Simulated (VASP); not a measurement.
A run of VASP 6.6.1:

File INCAR:

```
ALGO = Fast
EDIFF = 1E-7
EDIFFG = -0.001
ENCUT = 600
GGA = PE
IBRION = 2
ISIF = 3
ISMEAR = -1
LASPH = T
LCHARG = F
LREAL = F
LWAVE = F
NELM = 100
NSW = 80
PREC = Accurate
SIGMA = 0.15
```

The input KPOINTS:

```
k-points
0
Gamma
  15 15 8
```

The input POSCAR:

```
Sc
1.0
    3.3193171404      0.0000000029      0.0000000000
   -1.6596585727      2.8746129654      0.0000000000
    0.0000000000      0.0000000000      5.1618561825
Sc
2
Direct
    0.3333333333      0.6666666667      0.2500000000
    0.6666666667      0.3333333333      0.7500000000
```

Potentials or basis: VASP PAW PBE potentials, release 64 (Sc_sv).

Run with:

```console
$ cat potpaw_PBE.64/Sc_sv/POTCAR > POTCAR
$ mpirun -np 1 vasp_std > vasp.out
```

Hardware: 1 thread of Intel Xeon 8259CL, on a shared host.

Question: Estimate the wall time of this run.

Answer: Wall time 19 min on 1 thread of Intel Xeon 8259CL (shared host), peak memory 0.27 GiB. Counts: scf iterations 76, k points 135, ion steps 9.
